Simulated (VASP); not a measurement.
# Be3CdS4 (R3) in VASP: single point with PBE

Aim: the single point of Be3CdS4 with PBE.

Everything below comes from runs of VASP 6.6.1. Logs are shortened: lines on timing, memory, paths and dates and some standing lists are left out, and cuts for length are marked.

**1. The cell of the first run**

The structure is trigonal, space group R3 (No. 146). The conventional cell has a = 7.750 Å, b = 7.750 Å, c = 8.919 Å, α = 90.00°, β = 90.00°, γ = 120.00°. Be (site symmetry 1) has 3 S at 2.02 to 2.12 Å within 2.7 Å. Within 3.7 Å of Cd (site symmetry 3) lie 4 S at 2.51 to 2.67 Å and 6 Be at 3.43 to 3.61 Å. S (site symmetry 3) has 3 Be at 2.12 Å and 1 Cd at 2.67 Å within 2.8 Å. Within 2.7 Å of S (site symmetry 1) lie 2 Be at 2.02 to 2.03 Å and 1 Cd at 2.51 Å.

The cell was generated, and may not be a known phase.

**2. Single point, PBE**

INCAR

```
PREC     = Accurate       # precision mode
ENCUT    = 600            # plane-wave cutoff, eV
EDIFF    = 1E-6           # SCF threshold, eV
ISMEAR   = 0              # smearing method
SIGMA    = 0.1            # smearing width, eV
LREAL    = False          # projectors in reciprocal space
LASPH    = True           # aspherical terms in the spheres
NELM     = 120            # most SCF steps
ALGO     = Normal         # electronic algorithm
ISIF     = 2              # what is computed and relaxed
LWAVE    = False          # write WAVECAR
LCHARG   = False          # write CHGCAR
GGA      = PE             # functional
NBANDS   = 31             # bands
GGA_COMPAT= False
```

KPOINTS

```
Automatic mesh
0
Gamma
  3 3 3
```

POSCAR

```
Be3CdS4
1.0
    3.8751671035      2.2373287704      2.9730851371
   -3.8751671035      2.2373287704      2.9730851371
    0.0000000000     -4.4746575408      2.9730851371
Be Cd S
3 1 4
Direct
    0.0561403229      0.9275412109      0.5683535250
    0.9275412109      0.5683535250      0.0561403229
    0.5683535250      0.0561403229      0.9275412109
    0.4608545954      0.4608545954      0.4608545954
    0.7601505670      0.7601505670      0.7601505670
    0.7744331378      0.2565117005      0.1960139504
    0.2565117005      0.1960139504      0.7744331378
    0.1960139504      0.7744331378      0.2565117005
```

Potentials or basis: VASP PAW PBE potentials, release 64 (Be, Cd, S).

Run with:

```bash
$ cat potpaw_PBE.64/Be/POTCAR potpaw_PBE.64/Cd/POTCAR potpaw_PBE.64/S/POTCAR > POTCAR
$ mpirun -np 1 vasp_std > vasp.out
```

OUTCAR:

```text
PREC = Accurate
   ENCUT = 600
   EDIFF = 1E-6
   ISMEAR = 0
   LREAL = False
   LASPH = True
   NELM = 120
   ISIF = 2
   GGA = PE

 ion  position               nearest neighbor table
   1  0.056  0.928  0.568-   8 2.02   7 2.03   5 2.12
   2  0.928  0.568  0.056-   6 2.02   8 2.03   5 2.12
   3  0.568  0.056  0.928-   7 2.02   6 2.03   5 2.12
   4  0.461  0.461  0.461-   8 2.51   6 2.51   7 2.51   5 2.67
   5  0.760  0.760  0.760-   3 2.12   2 2.12   1 2.12   4 2.67
   6  0.774  0.257  0.196-   2 2.02   3 2.03   4 2.51
   7  0.257  0.196  0.774-   3 2.02   1 2.03   4 2.51
   8  0.196  0.774  0.257-   1 2.02   2 2.03   4 2.51

  LATTYP: Found a trigonal (rhomboedric) cell.
 ALAT       =     5.3723175017
 COS(alpha) =    -0.0406088674

  Lattice vectors:

 A1 = (   3.8751671035,   2.2373287704,   2.9730851371)
 A2 = (  -3.8751671035,   2.2373287704,   2.9730851371)
 A3 = (   0.0000000000,  -4.4746575408,   2.9730851371)

Analysis of symmetry for initial positions (statically):
=====================================================================
 Subroutine PRICEL returns:
 Original cell was already a primitive cell.

 Routine SETGRP: Setting up the symmetry group for a
 trigonal (rhombohedral) supercell.

 Subroutine GETGRP returns: Found  3 space group operations
 (whereof  3 operations were pure point group operations)
 out of a pool of 12 trial point group operations.

The static configuration has the point symmetry C_3 .

Analysis of symmetry for dynamics (positions and initial velocities):
=====================================================================
 Subroutine PRICEL returns:
 Original cell was already a primitive cell.

 Routine SETGRP: Setting up the symmetry group for a
 trigonal (rhombohedral) supercell.

 Subroutine GETGRP returns: Found  3 space group operations
 (whereof  3 operations were pure point group operations)
 out of a pool of 12 trial point group operations.

The dynamic configuration has the point symmetry C_3 .

 Subroutine INISYM returns: Found  3 space group operations
 (whereof  3 operations are pure point group operations),
 and found     1 'primitive' translations

----------------------------------------------------------------------------------------

                                     Primitive cell

  volume of cell :     154.6603

  direct lattice vectors                    reciprocal lattice vectors
     3.875167103  2.237328770  2.973085137     0.129026694  0.074493597  0.112116982
    -3.875167103  2.237328770  2.973085137    -0.129026694  0.074493597  0.112116982
     0.000000000 -4.474657541  2.973085137     0.000000000 -0.148987193  0.112116982

  length of vectors
     5.372317502  5.372317502  5.372317502     0.186460187  0.186460187  0.186460187

  position of ions in fractional coordinates (direct lattice)
     0.056140323  0.927541211  0.568353525
     0.927541211  0.568353525  0.056140323
     0.568353525  0.056140323  0.927541211
     0.460854595  0.460854595  0.460854595
     0.760150567  0.760150567  0.760150567
     0.774433138  0.256511700  0.196013950
     0.256511700  0.196013950  0.774433138
     0.196013950  0.774433138  0.256511700

  ion indices of the primitive-cell ions
   primitive index   ion index
                 1           1
                 2           2
                 3           3
                 4           4
                 5           5
                 6           6
                 7           7
                 8           8

----------------------------------------------------------------------------------------

 KPOINTS: Automatic mesh

Automatic generation of k-mesh.
 Grid dimensions read from file:
 generate k-points for:    3    3    3

 Generating k-lattice:

  Cartesian coordinates                     Fractional coordinates (reciprocal lattice)
     0.043008898  0.024831199  0.037372327     0.333333333  0.000000000 -0.000000000
    -0.043008898  0.024831199  0.037372327     0.000000000  0.333333333 -0.000000000
     0.000000000 -0.049662398  0.037372327    -0.000000000 -0.000000000  0.333333333

  Length of vectors
     0.062153396  0.062153396  0.062153396

  Shift w.r.t. Gamma in fractional coordinates (k-lattice)
     0.000000000  0.000000000  0.000000000

 Subroutine IBZKPT returns following result:
 ===========================================

 Found      6 irreducible k-points:

 Following reciprocal coordinates:
            Coordinates               Weight
  0.000000  0.000000  0.000000      1.000000
  0.333333  0.000000 -0.000000      6.000000
  0.333333  0.333333 -0.000000      6.000000
 -0.333333  0.333333  0.000000      6.000000
  0.333333  0.333333  0.333333      2.000000
 -0.333333  0.333333  0.333333      6.000000
   k-points           NKPTS =      6   k-points in BZ     NKDIM =      6   number of bands    NBANDS=     31
   number of dos      NEDOS =    301   number of ions     NIONS =      8
   total plane-waves  NPLWV = 110592
   dimension x,y,z NGX =    48 NGY =   48 NGZ =   48
   dimension x,y,z NGXF=    96 NGYF=   96 NGZF=   96
   ions per type =               3   1   4
   NGX,Y,Z   is equivalent  to a cutoff of  14.85, 14.85, 14.85 a.u.
   NGXF,Y,Z  is equivalent  to a cutoff of  29.71, 29.71, 29.71 a.u.
 SYSTEM =  unknown system
   PREC   = accura    normal or accurate (medium, high low for compatibility)
   ISTART =      0    job   : 0-new  1-cont  2-samecut
   ICHARG =      2    charge: 1-file 2-atom 10-const
   ISPIN  =      1    spin polarized calculation?
   LNONCOLLINEAR =      F non collinear calculations
   LSORBIT =      F    spin-orbit coupling
   LASPH  =      T    aspherical Exc in radial PAW
   ENCUT  =  600.0 eV  44.10 Ry    6.64 a.u.  10.73 10.73 10.73*2*pi/ulx,y,z
   NELM   =    120;   NELMIN=  2; NELMDL= -5     # of ELM steps
   EDIFF  = 0.1E-05   stopping-criterion for ELM
   LREAL  =      F    real-space projection
   EDIFFG = 0.1E-04   stopping-criterion for IOM
   NSW    =      0    number of steps for IOM
   IBRION =     -1    ionic relax: 0-MD 1-quasi-New 2-CG
   NFREE  =      0    steps in history (QN), initial steepest desc. (CG)
   ISIF   =      2    stress and relaxation
   ISYM   =      2    0-nonsym 1-usesym 2-fastsym
   POTIM  = 0.5000    time-step for ionic-motion
   TEBEG  =    0.0;   TEEND  =   0.0 temperature during run
   PSTRESS=    0.0 pullay stress
   NELECT =      42.0000    total number of electrons
   NUPDOWN=      -1.0000    fix difference up-down
   EMIN   =  10.00;   EMAX   =-10.00  energy-range for DOS
   EFERMI =   0.00;   METHOD = LEGACY
   ISMEAR =     0;   SIGMA  =   0.10  broadening in eV -4-tet -1-fermi 0-gaus
   EFERMI_NEDOS =   21; number of points for ismear=-14 and -15
   IALGO  =     38    algorithm
   IMIX   =      4    mixing-type and parameters
     AMIX     =   0.40;   BMIX     =  1.00
     AMIX_MAG =   1.60;   BMIX_MAG =  1.00
  volume/ion in A,a.u.               =      19.33       130.46
  Fermi-wavevector in a.u.,A,eV,Ry     =   1.060144  2.003382 15.291669  1.123906
  Thomas-Fermi vector in A             =   2.195515
   LORBIT       =      0    0 simple, 1 ext, 2 COOP (PROOUT), +10 PAW based schemes
   GGA     = PE    functional components
   LHFCALC =     F    Hartree Fock is set to
   AEXX    =    0.0000 exact exchange contribution
   IVDW    =     0    specifies the selected vdW correction
   LEPSILON=     F    determine dielectric tensor
   LRPA    =     F    only Hartree local field effects (RPA)
 non-spin polarized calculation
 Gauss-broadening in eV      SIGMA  =   0.10
  energy-cutoff  :      600.00
  volume of cell :      154.66
 maximum number of plane-waves:      5184
 NGX is ok and might be reduce to    48
   NGX = 21   NGY = 21   NGZ = 21

 number of electron      42.0000001 magnetization

 Free energy of the ion-electron system (eV)
  ---------------------------------------------------
  ext. energy  EPLUGINS =         0.00000000
  ---------------------------------------------------
  free energy    TOTEN  =       -34.57034390 eV

  energy without entropy =      -34.57034390  energy(sigma->0) =      -34.57034390

 E-fermi :   2.3144     XC(G=0):  -8.9163

 val. band max:        1.8500708861   @ k =   0.3333   0.3333   0.3333
 cond. band min:       4.9404512429   @ k =   0.0000   0.0000   0.0000
 fundamental gap:      3.0903803568
 Fermi energy:         2.3144355843

 k-point     1 :       0.0000    0.0000    0.0000
  band No.  band energies     occupation
      1     -10.6965      2.00000
      2      -9.6249      2.00000
      3      -9.3757      2.00000
      4      -9.3757      2.00000
      5      -5.2272      2.00000
      6      -5.2272      2.00000
[... 23 lines left out ...]
     30       8.9955      0.00000
     31       8.9955      0.00000

 k-point     2 :       0.3333    0.0000   -0.0000
  band No.  band energies     occupation
      1     -10.4831      2.00000
      2      -9.8176      2.00000
      3      -9.5144      2.00000
      4      -9.3132      2.00000
      5      -5.2906      2.00000
      6      -5.2013      2.00000
[... 23 lines left out ...]
     30       9.6935      0.00000
     31       9.7698      0.00000

 k-point     3 :       0.3333    0.3333   -0.0000
  band No.  band energies     occupation
      1     -10.2995      2.00000
      2      -9.8231      2.00000
      3      -9.6499      2.00000
      4      -9.3786      2.00000
      5      -5.2818      2.00000
      6      -5.2346      2.00000
[... 23 lines left out ...]
     30       9.3301      0.00000
     31       9.4917      0.00000

 k-point     4 :      -0.3333    0.3333    0.0000
  band No.  band energies     occupation
      1     -10.3370      2.00000
      2      -9.7796      2.00000
      3      -9.5813      2.00000
      4      -9.4482      2.00000
      5      -5.2620      2.00000
      6      -5.2332      2.00000
[... 23 lines left out ...]
     30       9.2910      0.00000
     31       9.4238      0.00000

 k-point     5 :       0.3333    0.3333    0.3333
  band No.  band energies     occupation
      1     -10.1648      2.00000
      2      -9.7781      2.00000
      3      -9.7017      2.00000
      4      -9.4928      2.00000
      5      -5.2615      2.00000
      6      -5.2052      2.00000
[... 23 lines left out ...]
     30       9.1342      0.00000
     31       9.2395      0.00000

 k-point     6 :      -0.3333    0.3333    0.3333
  band No.  band energies     occupation
      1     -10.2108      2.00000
      2      -9.7813      2.00000
      3      -9.6353      2.00000
      4      -9.4953      2.00000
      5      -5.2418      2.00000
      6      -5.2082      2.00000
[... 23 lines left out ...]
     30       9.2088      0.00000
     31       9.4012      0.00000

------------------------ aborting loop because EDIFF is reached ----------------------------------------

  FORCE on cell =-STRESS in cart. coord.  units (eV):
  Direction    XX          YY          ZZ          XY          YZ          ZX
  --------------------------------------------------------------------------------------
  -------------------------------------------------------------------------------------
  Total       -0.5936257     -0.5936257     -0.1353964     -0.0000006      0.0000000     -0.0000000
  in kB       -6.1495657     -6.1495657     -1.4026160     -0.0000058      0.0000000     -0.0000000
  external PRESSURE =      -4.5672491 kB  Pullay stress =       0.0000000 kB

 VOLUME and BASIS-vectors are now :
 -----------------------------------------------------------------------------
  energy-cutoff  :      600.00
  volume of cell :      154.66
      direct lattice vectors                 reciprocal lattice vectors
     3.875167103  2.237328770  2.973085137     0.129026694  0.074493597  0.112116982
    -3.875167103  2.237328770  2.973085137    -0.129026694  0.074493597  0.112116982
     0.000000000 -4.474657541  2.973085137     0.000000000 -0.148987193  0.112116982

 POSITION                                       TOTAL-FORCE (eV/Angst)
 -----------------------------------------------------------------------------------
     -3.37682     -0.34237      4.61433        -0.079900     -0.051007     -0.032908
      1.39191      3.09560      4.61433        -0.004223      0.094699     -0.032908
      1.98491     -2.75323      4.61433         0.084123     -0.043692     -0.032908
      0.00000      0.00000      4.11048         0.000000      0.000000      0.015197
      0.00000      0.00000      6.77998         0.000000      0.000000      0.133716
      2.00703      1.42947      3.64785         0.027650     -0.076949     -0.016730
      0.23444     -2.45287      3.64785        -0.080465      0.014529     -0.016730
     -2.24147      1.02341      3.64785         0.052815      0.062420     -0.016730
 -----------------------------------------------------------------------------------
    total drift:                               -0.000000     -0.000000     -0.000348

  FREE ENERGIE OF THE ION-ELECTRON SYSTEM (eV)
  ---------------------------------------------------
  free  energy   TOTEN  =       -34.5703439043 eV

  energy  without entropy=      -34.5703439043  energy(sigma->0) =      -34.57034390
```

It took 51 s on 1 thread of Intel Xeon 8481C, shared host; peak memory 0.32 GiB.

Results:

```yaml
Free_energy: -34.5703 eV
Pressure: -0.5 GPa
Largest_force: 0.134 eV/Å
Band_gap_on_the_k_mesh: 3.09 eV (least direct gap 3.22 eV)
```

Forces on the atoms (eV/Å):
```
Be  -0.080 -0.051 -0.033
Be  -0.004  0.095 -0.033
Be   0.084 -0.044 -0.033
Cd   0.000  0.000  0.015
S    0.000  0.000  0.134
S    0.028 -0.077 -0.017
S   -0.080  0.015 -0.017
S    0.053  0.062 -0.017
```

Stress tensor (GPa, compression positive):
```
-0.61  0.00  0.00
 0.00 -0.61  0.00
 0.00  0.00 -0.14
```
